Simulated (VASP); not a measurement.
# K4Mn2O (I4/mmm) in VASP: further runs

Runs on K4Mn2O. Level: r2SCAN. Tasks: single point.

All numbers are computed with VASP 6.6.1; they aren't measurements. Logs are shortened: lines on timing, memory, paths and dates and some standing lists are left out, and cuts for length are marked.

**1. The cell of the first run**

The structure is tetragonal, space group I4/mmm (No. 139). The conventional cell has a = 4.778 Å, b = 4.778 Å, c = 15.349 Å, α = 90.00°, β = 90.00°, γ = 90.00°. Within 3.4 Å of K (site symmetry mmm) lie 2 O at 2.39 Å and 4 Mn at 3.28 Å and 8 K at 3.37 to 3.38 Å. Within 3.1 Å of K (site symmetry 4mm) lie 1 O at 2.38 Å and 1 Mn at 3.05 Å. Within 3.1 Å of O (site symmetry 4/mmm) lie 6 K at 2.38 to 2.39 Å. Within 4.1 Å of Mn (site symmetry 4mm) lie 9 K at 3.05 to 3.38 Å and 4 O at 4.06 Å.

**2. Single point, r2SCAN, collinear spin, ferromagnetic start**

Input file POSCAR:

```
K4Mn2O
1.0
    0.0000000000      4.7782669700      0.0000000000
    4.7782669700      0.0000000000      0.0000000000
    2.3891334800      2.3891334800     -7.6744813600
K O Mn
4 1 2
Direct
    0.5000000000      0.0000000000      0.0000000000
    0.0000000000      0.5000000000      0.0000000000
    0.1553000000      0.1553000000      0.6894000000
    0.8447000000      0.8447000000      0.3106000000
    0.0000000000      0.0000000000      0.0000000000
    0.3539000000      0.3539000000      0.2922000000
    0.6461000000      0.6461000000      0.7078000000
```

Input file INCAR.step1:

```
PREC = Accurate
ENCUT = 520
ISMEAR = -1
SIGMA = 0.1
LREAL = F
LASPH = T
NELM = 150
ISPIN = 2
MAGMOM = -0.02 -0.02 -0.02 -0.02 0 4.89 4.89
LMAXMIX = 4
NBANDS = 47
ISYM = 0
GGA = PE
ALGO = Normal
EDIFF = 1E-4
LWAVE = T
LCHARG = F
KPAR = 4
```

Input file INCAR.step2:

```
PREC = Accurate
ENCUT = 520
EDIFF = 1E-7
ISMEAR = -1
SIGMA = 0.1
LREAL = F
LASPH = T
NELM = 150
ALGO = Normal
ISIF = 2
LWAVE = F
LCHARG = F
ISPIN = 2
MAGMOM = -0.02 -0.02 -0.02 -0.02 0 4.89 4.89
LORBIT = 11
LMAXMIX = 4
METAGGA = R2SCAN
LMIXTAU = T
NBANDS = 47
ISYM = 0
ISTART = 1
KPAR = 4
```

Input file KPOINTS:

```
Automatic mesh
0
Gamma
  5 5 5
```

Potentials or basis: VASP PAW PBE potentials, release 64 (K_sv, O, Mn_pv).

On the command line:

```console
$ cat potpaw_PBE.64/K_sv/POTCAR potpaw_PBE.64/O/POTCAR potpaw_PBE.64/Mn_pv/POTCAR > POTCAR
$ cp INCAR.step1 INCAR
$ mpirun -np 4 vasp_std > vasp.out
$ cp INCAR.step2 INCAR
$ mpirun -np 4 vasp_std > vasp.out
```

OUTCAR:

```text
PREC = Accurate
   ENCUT = 520
   EDIFF = 1E-7
   ISMEAR = -1
   LREAL = F
   LASPH = T
   NELM = 150
   ISIF = 2
   ISPIN = 2
   LORBIT = 11
   METAGGA = R2SCAN
   ISYM = 0
   ISTART = 1

 ion  position               nearest neighbor table
   1  0.500  0.000  0.000-   5 2.39   5 2.39   7 3.28   6 3.28   6 3.28   7 3.28   4 3.37   3 3.37
                             4 3.37   3 3.37   2 3.38   2 3.38   2 3.38   2 3.38
   2  0.000  0.500  0.000-   5 2.39   5 2.39   7 3.28   6 3.28   7 3.28   6 3.28   4 3.37   3 3.37
                             3 3.37   4 3.37   1 3.38   1 3.38   1 3.38   1 3.38
   3  0.155  0.155  0.689-   5 2.38   6 3.05   1 3.37   2 3.37   2 3.37   1 3.37   7 3.38   7 3.38
                             7 3.38   7 3.38
   4  0.845  0.845  0.311-   5 2.38   7 3.05   1 3.37   2 3.37   1 3.37   2 3.37   6 3.38   6 3.38
                             6 3.38   6 3.38
   5  0.000  0.000  0.000-   3 2.38   4 2.38   1 2.39   2 2.39   2 2.39   1 2.39
   6  0.354  0.354  0.292-   3 3.05   2 3.28   1 3.28   1 3.28   2 3.28   4 3.38   4 3.38   4 3.38
                             4 3.38
   7  0.646  0.646  0.708-   4 3.05   2 3.28   1 3.28   1 3.28   2 3.28   3 3.38   3 3.38   3 3.38
                             3 3.38

IMPORTANT INFORMATION: All symmetrisations will be switched off!
NOSYMM: (Re-)initialisation of all symmetry stuff for point group C_1.

----------------------------------------------------------------------------------------

                                     Primitive cell

  volume of cell :     175.2225

  direct lattice vectors                    reciprocal lattice vectors
     0.000000000  4.778266970  0.000000000     0.000000000  0.209280898  0.065150982
     4.778266970  0.000000000  0.000000000     0.209280898  0.000000000  0.065150982
     2.389133480  2.389133480 -7.674481360     0.000000000  0.000000000 -0.130301965

  length of vectors
     4.778266970  4.778266970  8.385319416     0.219187464  0.219187464  0.130301965

  position of ions in fractional coordinates (direct lattice)
     0.500000000  0.000000000  0.000000000
     0.000000000  0.500000000  0.000000000
     0.155300000  0.155300000  0.689400000
     0.844700000  0.844700000  0.310600000
     0.000000000  0.000000000  0.000000000
     0.353900000  0.353900000  0.292200000
     0.646100000  0.646100000  0.707800000

  ion indices of the primitive-cell ions
   primitive index   ion index
                 1           1
                 2           2
                 3           3
                 4           4
                 5           5
                 6           6
                 7           7

----------------------------------------------------------------------------------------

 KPOINTS: Automatic mesh

Automatic generation of k-mesh.
 Grid dimensions read from file:
 generate k-points for:    5    5    5

 Generating k-lattice:

  Cartesian coordinates                     Fractional coordinates (reciprocal lattice)
     0.000000000  0.041856180  0.013030196     0.200000000  0.000000000  0.000000000
     0.041856180  0.000000000  0.013030196     0.000000000  0.200000000  0.000000000
     0.000000000  0.000000000 -0.026060393     0.000000000  0.000000000  0.200000000

  Length of vectors
     0.043837493  0.043837493  0.026060393

  Shift w.r.t. Gamma in fractional coordinates (k-lattice)
     0.000000000  0.000000000  0.000000000

 Subroutine IBZKPT returns following result:
 ===========================================

 Found     63 irreducible k-points:

 Following reciprocal coordinates:
            Coordinates               Weight
  0.000000  0.000000  0.000000      1.000000
  0.200000  0.000000 -0.000000      2.000000
  0.000000 -0.200000 -0.200000      2.000000
 -0.200000  0.000000 -0.200000      2.000000
  0.000000  0.200000 -0.000000      2.000000
  0.400000  0.000000 -0.000000      2.000000
[... 16 lines left out ...]
  0.200000  0.400000  0.400000      2.000000
  0.400000 -0.200000  0.200000      2.000000
 [... further k-points ...]
   k-points           NKPTS =     63   k-points in BZ     NKDIM =     63   number of bands    NBANDS=     47
   number of dos      NEDOS =    301   number of ions     NIONS =      7
   total plane-waves  NPLWV =  82944
   dimension x,y,z NGX =    36 NGY =   36 NGZ =   64
   dimension x,y,z NGXF=    72 NGYF=   72 NGZF=  128
   ions per type =               4   1   2
   NGX,Y,Z   is equivalent  to a cutoff of  12.53, 12.53, 12.69 a.u.
   NGXF,Y,Z  is equivalent  to a cutoff of  25.05, 25.05, 25.38 a.u.
 SYSTEM =  unknown system
   PREC   = accura    normal or accurate (medium, high low for compatibility)
   ISTART =      1    job   : 0-new  1-cont  2-samecut
   ICHARG =      0    charge: 1-file 2-atom 10-const
   ISPIN  =      2    spin polarized calculation?
   LNONCOLLINEAR =      F non collinear calculations
   LSORBIT =      F    spin-orbit coupling
   LASPH  =      T    aspherical Exc in radial PAW
   ENCUT  =  520.0 eV  38.22 Ry    6.18 a.u.   8.88  8.88 15.59*2*pi/ulx,y,z
   NELM   =    150;   NELMIN=  2; NELMDL=  0     # of ELM steps
   EDIFF  = 0.1E-06   stopping-criterion for ELM
   LREAL  =      F    real-space projection
   EDIFFG = 0.1E-05   stopping-criterion for IOM
   NSW    =      0    number of steps for IOM
   IBRION =     -1    ionic relax: 0-MD 1-quasi-New 2-CG
   NFREE  =      0    steps in history (QN), initial steepest desc. (CG)
   ISIF   =      2    stress and relaxation
   ISYM   =      0    0-nonsym 1-usesym 2-fastsym
   POTIM  = 0.5000    time-step for ionic-motion
   TEBEG  =    0.0;   TEEND  =   0.0 temperature during run
   PSTRESS=    0.0 pullay stress
   NELECT =      68.0000    total number of electrons
   NUPDOWN=      -1.0000    fix difference up-down
   EMIN   =  10.00;   EMAX   =-10.00  energy-range for DOS
   EFERMI =   0.00;   METHOD = LEGACY
   ISMEAR =    -1;   SIGMA  =   0.10  broadening in eV -4-tet -1-fermi 0-gaus
   EFERMI_NEDOS =   21; number of points for ismear=-14 and -15
   IALGO  =     38    algorithm
   IMIX   =      4    mixing-type and parameters
     AMIX     =   0.40;   BMIX     =  1.00
     AMIX_MAG =   1.60;   BMIX_MAG =  1.00
  volume/ion in A,a.u.               =      25.03       168.92
  Fermi-wavevector in a.u.,A,eV,Ry     =   1.194120  2.256559 19.400843  1.425922
  Thomas-Fermi vector in A             =   2.330117
   LORBIT       =     11    0 simple, 1 ext, 2 COOP (PROOUT), +10 PAW based schemes
   METAGGA = R2SCAN    functional components
   LHFCALC =     F    Hartree Fock is set to
   AEXX    =    0.0000 exact exchange contribution
   IVDW    =     0    specifies the selected vdW correction
   LEPSILON=     F    determine dielectric tensor
   LRPA    =     F    only Hartree local field effects (RPA)
 spin polarized calculation
  energy-cutoff  :      520.00
  volume of cell :      175.22
 maximum number of plane-waves:      4740
   NGX = 17   NGY = 17   NGZ = 31

 number of electron      67.9999998 magnetization       8.3569038

 Free energy of the ion-electron system (eV)
  ---------------------------------------------------
  ext. energy  EPLUGINS =         0.00000000
  ---------------------------------------------------
  free energy    TOTEN  =       -56.69801961 eV

  energy without entropy =      -56.60311632  energy(sigma->0) =      -56.65056796

 E-fermi :   2.4250     XC(G=0):  -9.1959

 val. band max:        2.3920507132   @ k =   0.0000   0.0000   0.0000
 cond. band min:       2.4317706608   @ k =   0.0000   0.0000   0.0000
 fundamental gap:      0.0397199476
 Fermi energy:         2.4249671863

 spin component 1

 k-point     1 :       0.0000    0.0000    0.0000
  band No.  band energies     occupation
      1     -51.3102      1.00000
      2     -51.3101      1.00000
      3     -51.3101      1.00000
      4     -51.3101      1.00000
      5     -51.2601      1.00000
      6     -51.2600      1.00000
[... 38 lines left out ...]
     45       6.3156      0.00000
     46       6.6817      0.00000

 k-point     2 :       0.2000    0.0000   -0.0000
  band No.  band energies     occupation
      1     -51.3102      1.00000
      2     -51.3101      1.00000
      3     -51.3101      1.00000
      4     -51.3101      1.00000
      5     -51.2601      1.00000
      6     -51.2600      1.00000
[... 38 lines left out ...]
     45       6.6486      0.00000
     46       7.0642      0.00000

 k-point     3 :       0.0000   -0.2000   -0.2000
  band No.  band energies     occupation
      1     -51.3102      1.00000
      2     -51.3101      1.00000
      3     -51.3101      1.00000
      4     -51.3101      1.00000
      5     -51.2601      1.00000
      6     -51.2600      1.00000
[... 1018 lines left out ...]
     45       7.3462      0.00000
     46       7.6214      0.00000

 k-point    24 :       0.4000   -0.2000    0.2000
  band No.  band energies     occupation
      1     -51.3102      1.00000
      2     -51.3102      1.00000
      3     -51.3101      1.00000
      4     -51.3101      1.00000
      5     -51.2601      1.00000
      6     -51.2600      1.00000
[... 38 lines left out ...]
     45       7.3461      0.00000
     46       7.6215      0.00000

 [... further k-points ...]

 spin component 2

 k-point     1 :       0.0000    0.0000    0.0000
  band No.  band energies     occupation
      1     -45.4028      1.00000
      2     -45.4024      1.00000
      3     -45.3918      1.00000
      4     -45.3917      1.00000
      5     -45.3913      1.00000
      6     -45.3913      1.00000
[... 38 lines left out ...]
     45       7.1104      0.00000
     46       7.5257      0.00000

 k-point     2 :       0.2000    0.0000   -0.0000
  band No.  band energies     occupation
      1     -45.4028      1.00000
      2     -45.4024      1.00000
      3     -45.3918      1.00000
      4     -45.3918      1.00000
      5     -45.3914      1.00000
      6     -45.3913      1.00000
[... 38 lines left out ...]
     45       7.0838      0.00000
     46       7.5917      0.00000

 k-point     3 :       0.0000   -0.2000   -0.2000
  band No.  band energies     occupation
      1     -45.4028      1.00000
      2     -45.4024      1.00000
      3     -45.3918      1.00000
      4     -45.3918      1.00000
      5     -45.3914      1.00000
      6     -45.3913      1.00000
[... 1018 lines left out ...]
     45       7.8154      0.00000
     46       7.9471      0.00000

 k-point    24 :       0.4000   -0.2000    0.2000
  band No.  band energies     occupation
      1     -45.4027      1.00000
      2     -45.4025      1.00000
      3     -45.3919      1.00000
      4     -45.3918      1.00000
      5     -45.3914      1.00000
      6     -45.3914      1.00000
[... 38 lines left out ...]
     45       7.8155      0.00000
     46       7.9469      0.00000

 [... further k-points ...]

 [bands above 46 left out]

------------------------ aborting loop because EDIFF is reached ----------------------------------------

  FORCE on cell =-STRESS in cart. coord.  units (eV):
  Direction    XX          YY          ZZ          XY          YZ          ZX
  --------------------------------------------------------------------------------------
  -------------------------------------------------------------------------------------
  Total       11.7952811     11.7952812     10.4880368     -0.0051190     -0.0080283     -0.0080259
  in kB      107.8522027    107.8522036     95.8991871     -0.0468065     -0.0734085     -0.0733859
  external PRESSURE =     103.8678644 kB  Pullay stress =       0.0000000 kB

 VOLUME and BASIS-vectors are now :
 -----------------------------------------------------------------------------
  energy-cutoff  :      520.00
  volume of cell :      175.22
      direct lattice vectors                 reciprocal lattice vectors
     0.000000000  4.778266970  0.000000000     0.000000000  0.209280898  0.065150982
     4.778266970  0.000000000  0.000000000     0.209280898  0.000000000  0.065150982
     2.389133480  2.389133480 -7.674481360     0.000000000  0.000000000 -0.130301965

 POSITION                                       TOTAL-FORCE (eV/Angst)
 -----------------------------------------------------------------------------------
      0.00000      2.38913      0.00000         0.000002      0.000000      0.000027
      2.38913      0.00000      0.00000         0.000001     -0.000000      0.000027
      2.38913      2.38913     -5.29079         0.000054      0.000054      0.402008
      4.77827      4.77827     -2.38369        -0.000053     -0.000053     -0.402007
      0.00000      0.00000      0.00000         0.000001      0.000000      0.000011
      2.38913      2.38913     -2.24248        -0.011231     -0.011229     -0.385937
      4.77827      4.77827     -5.43200         0.011227      0.011229      0.385871
 -----------------------------------------------------------------------------------
    total drift:                               -0.000002     -0.000001     -0.000030

  FREE ENERGIE OF THE ION-ELECTRON SYSTEM (eV)
  ---------------------------------------------------
  free  energy   TOTEN  =       -56.6980196076 eV

  energy  without entropy=      -56.6031163203  energy(sigma->0) =      -56.65056796

 total charge

# of ion       s       p       d       tot
------------------------------------------
    1        1.987   5.699   0.091   7.777
    2        1.987   5.699   0.091   7.777
    3        1.984   5.680   0.074   7.738
    4        1.984   5.680   0.074   7.738
    5        1.570   3.475   0.000   5.044
    6        0.512   6.023   4.864  11.400
    7        0.512   6.023   4.864  11.400
--------------------------------------------------
tot         10.535  38.279  10.059  58.873

 magnetization (x)

# of ion       s       p       d       tot
------------------------------------------
    1       -0.004  -0.005  -0.009  -0.018
    2       -0.004  -0.005  -0.009  -0.018
    3       -0.004  -0.011  -0.011  -0.027
    4       -0.004  -0.011  -0.011  -0.027
    5        0.000  -0.000   0.000  -0.000
    6        0.074  -0.020   4.242   4.296
    7        0.074  -0.020   4.242   4.296
--------------------------------------------------
tot          0.132  -0.072   8.442   8.503
```

Run time: 14 min. Hardware: 4 MPI ranks of Intel Xeon Platinum 8488C (Sapphire Rapids), shared host; peak memory 0.87 GiB.

What came out:

- Free energy: -56.6980 eV
- Pressure: 10.4 GPa
- Largest force: 0.402 eV/Å
- Net moment: 8.36 μB per cell
- Site moments: K -0.02, -0.03 (each value once); O -0.00; Mn +4.30 μB
- Valence electrons inside the program's atomic spheres: K 7.78, 7.74 (each value once); O 5.04; Mn 11.40

Forces in eV/Å, atoms in the order of the input:
```
K    0.000  0.000  0.000
K    0.000  0.000  0.000
K    0.000  0.000  0.402
K    0.000  0.000 -0.402
O    0.000  0.000  0.000
Mn  -0.011 -0.011 -0.386
Mn   0.011  0.011  0.386
```

Stress tensor (GPa, compression positive):
```
10.79  0.00 -0.01
 0.00 10.79 -0.01
-0.01 -0.01  9.59
```

Caveat: the cell stands under pressure; the PAW data sets were made with another functional, which shifts forces and pressure a little; the run started ferromagnetic, and an antiferromagnetic order may lie lower in energy. With open d or f shells a metallic result of r2SCAN can be an artefact of self-interaction; +U or a hybrid may open a gap.

**3. Single point, r2SCAN, collinear spin, antiferromagnetic start**

POSCAR is that of step 2.

Input file INCAR.step1:

```
ALGO     = Normal         # electronic algorithm
EDIFF    = 1E-4           # SCF threshold, eV
ENCUT    = 520            # plane-wave cutoff, eV
GGA      = PE             # functional
ISMEAR   = -1             # smearing method
ISPIN    = 2              # spin polarisation
ISYM     = 0            
KPAR     = 4            
LASPH    = True           # aspherical terms in the spheres
LCHARG   = False          # write CHGCAR
LMAXMIX  = 4              # l up to which the mixer works
LREAL    = False          # projectors in reciprocal space
LWAVE    = True           # write WAVECAR
MAGMOM   = 0 0 0 0 0 4.5 -4.5 # initial moments
NBANDS   = 47             # bands
NELM     = 150            # most SCF steps
PREC     = Accurate       # precision mode
SIGMA    = 0.1            # smearing width, eV
```

Input file INCAR.step2:

```
ALGO     = Normal         # electronic algorithm
EDIFF    = 1E-7           # SCF threshold, eV
ENCUT    = 520            # plane-wave cutoff, eV
ISIF     = 2              # what is computed and relaxed
ISMEAR   = -1             # smearing method
ISPIN    = 2              # spin polarisation
ISTART   = 1            
ISYM     = 0            
KPAR     = 4            
LASPH    = True           # aspherical terms in the spheres
LCHARG   = True           # write CHGCAR
LMAXMIX  = 4              # l up to which the mixer works
LMIXTAU  = True         
LORBIT   = 11             # projections on sites
LREAL    = False          # projectors in reciprocal space
LVHAR    = True         
LWAVE    = False          # write WAVECAR
MAGMOM   = 0 0 0 0 0 4.5 -4.5 # initial moments
METAGGA  = R2SCAN         # meta-GGA
NBANDS   = 47             # bands
NELM     = 150            # most SCF steps
PREC     = Accurate       # precision mode
SIGMA    = 0.1            # smearing width, eV
```

Input file KPOINTS:

```
k-points
0
Gamma
  5 5 5
```

Potentials or basis: VASP PAW PBE potentials, release 64 (K_sv, O, Mn_pv).

On the command line:

```console
$ cat potpaw_PBE.64/K_sv/POTCAR potpaw_PBE.64/O/POTCAR potpaw_PBE.64/Mn_pv/POTCAR > POTCAR
$ cp INCAR.step1 INCAR
$ mpirun -np 4 vasp_std > vasp.out
$ cp INCAR.step2 INCAR
$ mpirun -np 4 vasp_std > vasp.out
```

Wall time 18 min (4 MPI ranks of Intel Xeon Platinum 8488C (Sapphire Rapids), shared host); peak memory 0.88 GiB.

The run converged. Its results:

```
Free energy                                           : -56.5413 eV
Pressure                                              : 10.5 GPa
Largest force                                         : 0.451 eV/Å
Band gap on the k mesh                                : zero (filled and empty bands overlap)
Net moment                                            : 0.00 μB per cell
Site moments                                          : K +0.00, +0.02, -0.02 (each value once); O +0.00; Mn +4.29, -4.29 μB
Valence electrons inside the program's atomic spheres : K 7.78, 7.74 (each value once); O 5.04; Mn 11.41
```

Forces on the atoms (eV/Å):
```
K    0.000  0.000  0.000
K    0.000  0.000  0.000
K    0.000  0.000  0.376
K    0.000  0.000 -0.377
O    0.000  0.000  0.000
Mn  -0.011 -0.011 -0.450
Mn   0.011  0.011  0.450
```

Stress tensor (GPa, compression positive):
```
10.40  0.00 -0.01
 0.00 10.40 -0.01
-0.01 -0.01 10.72
```

Levels at points of the mesh, in eV from the Fermi level:
Spin up:
```csv
k point,band 32,band 33,band 34,band 35,band 36,band 37
"(0.00, 0.00, 0.00)",-0.82,-0.82,-0.36,-0.32,0.86,0.86
```
Spin down:
| k point | band 31 | band 32 | band 33 | band 34 | band 35 | band 36 | band 37 | band 38 |
| --- | --- | --- | --- | --- | --- | --- | --- | --- |
| (0.00, 0.00, 0.00) | -1.49 | -0.82 | -0.82 | -0.36 | -0.32 | 0.86 | 0.86 | 0.89 |

Caveat: the cell stands under pressure; the PAW data sets were made with another functional, which shifts forces and pressure a little. With open d or f shells a metallic result of r2SCAN can be an artefact of self-interaction; +U or a hybrid may open a gap.

The gap in the log of VASP goes by the Fermi energy; the results here count the filled bands.